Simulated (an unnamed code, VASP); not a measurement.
**GeC2N4 in VASP and in the unnamed code**

```
C Ge N
1.0
     7.12684    0.00000   -0.01049
     0.00000    2.64535    0.00000
    -3.57278    0.00000    5.89588
C Ge N
4 2 8
Direct
  0.55946 0.50000 0.80936
  0.24514 0.50000 0.40800
  0.19689 0.50000 0.77367
  0.39823 0.00000 0.17438
  0.83292 0.00000 0.22245
  0.77143 0.00000 0.61959
  0.32837 0.50000 0.65098
  0.63698 0.00000 0.31715
  0.71438 0.50000 0.74271
  0.59891 0.00000 0.93911
  0.06179 0.00000 0.69125
  0.01522 0.50000 0.27400
  0.33261 0.00000 0.35162
  0.30766 0.50000 0.02572
```

Alike in both runs: task single point; functional PBE; k mesh 4 × 10 × 4; non-collinear spin, spin-orbit coupling.

|  | VASP | unnamed code |
| --- | --- | --- |
| version | VASP 6.6.1 | unnamed code |
| potentials or method | VASP PAW PBE potentials, release 64 (C, Ge_d, N) | plane waves, PAW |
| plane-wave cutoff (eV) | 520 | 420 |
| occupations | gaussian, width 0.01 eV | fixed |
| valence electrons in the cell | 84 | 84 |

|  | VASP | unnamed code | unnamed code less VASP |
| --- | --- | --- | --- |
| pressure (GPa) | 6.0 | 6.3 | +0.30 |
| rms of the force components (eV/Å) | 0.114 | 0.152 | +0.0374 |

How long it took:

- unnamed code: 17 s of wall time on 1 NVIDIA H100 GPU, with 2 threads of an AMD EPYC 7R13 (Zen 3).

Each time is that of a single run on a host shared with other jobs, which can slow it. A run may also have computed things that aren't shown. The unnamed code was a development build.
